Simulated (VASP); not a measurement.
## Cu: single point with PBE+D4

Crystal: Cu.

```
Cu
1.0
     0.00000    1.78616    1.78616
     1.78616    0.00000    1.78616
     1.78616    1.78616    0.00000
Cu
1
Direct
  0.00000 0.00000 0.00000
```

```json
{
 "Program": "VASP 6.6.1",
 "Task": "single point",
 "Functional": "PBE",
 "Dispersion": "D4",
 "Potentials or basis": "VASP PAW PBE potentials, release 64 (Cu)",
 "Cutoff": "600 eV",
 "k mesh": "20 × 20 × 20",
 "Occupations": "gaussian, width 0.1 eV",
 "Spin": "no spin polarisation"
}
```

* Pressure: 0.7 GPa
* Band gap on the k mesh: zero (an odd number of electrons rules out a gap without spin polarisation)
* Dispersion energy per atom: -0.579 eV

Levels at points of the mesh, in eV from the Fermi level:
```csv
k point,band 3,band 4,band 5,band 6,band 7,band 8,band 9,band 10
"(0.00, 0.00, 0.00)",-3.11,-3.11,-2.24,-2.24,22.90,25.83,25.83,25.83
"(0.50, 0.00, 0.00)",-3.15,-1.64,-1.64,-1.08,3.96,21.38,22.66,22.66
"(0.50, 0.50, 0.00)",-1.66,-1.49,-1.49,1.50,7.39,13.38,13.38,17.97
```

It took 29 s on 1 thread of Intel Xeon 8481C, on a shared host, peak memory 0.16 GiB.
